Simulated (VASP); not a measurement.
Here is a VASP 6.6.1 calculation.

INCAR

```
SYSTEM = GaAs
PREC = Accurate
ENCUT = 500
EDIFF = 1E-6
ISMEAR = 0
SIGMA = 0.01
LREAL = .FALSE.
LASPH = .TRUE.
NELM = 120
ALGO = Normal
ISIF = 2
LWAVE = .FALSE.
LCHARG = .FALSE.
GGA = PE
NBANDS = 16
GGA_COMPAT = .FALSE.
```

The input KPOINTS:

```
regular mesh
0
G
  10 10 10
  0 0 0
```

File POSCAR:

```
GaAs
1.0
    0.0000000000      2.8725648260      2.8725648260
    2.8725648260      0.0000000000      2.8725648260
    2.8725648260      2.8725648260      0.0000000000
Ga As
1 1
Direct
    0.0000000000      0.0000000000      0.0000000000
    0.2500000000      0.2500000000      0.2500000000
```

Potentials or basis: VASP PAW PBE potentials, release 64 (Ga_d, As).

The run is started by

```bash
$ cat potpaw_PBE.64/Ga_d/POTCAR potpaw_PBE.64/As/POTCAR > POTCAR
$ mpirun -np 1 vasp_std > vasp.out
```

(1) Predict the band gap on the k mesh.

(2) Estimate the pressure.

Results:

(1) 0.16 eV.

(2) 0.1 GPa.

Caveat: semilocal functionals underestimate gaps, and a narrow one can read as zero.

Run time: the PBE single point behind this (2 atoms in its input) took 22 s (wall time) on one MPI rank of Intel Xeon 8481C. The host was shared with other jobs, which can slow a run.
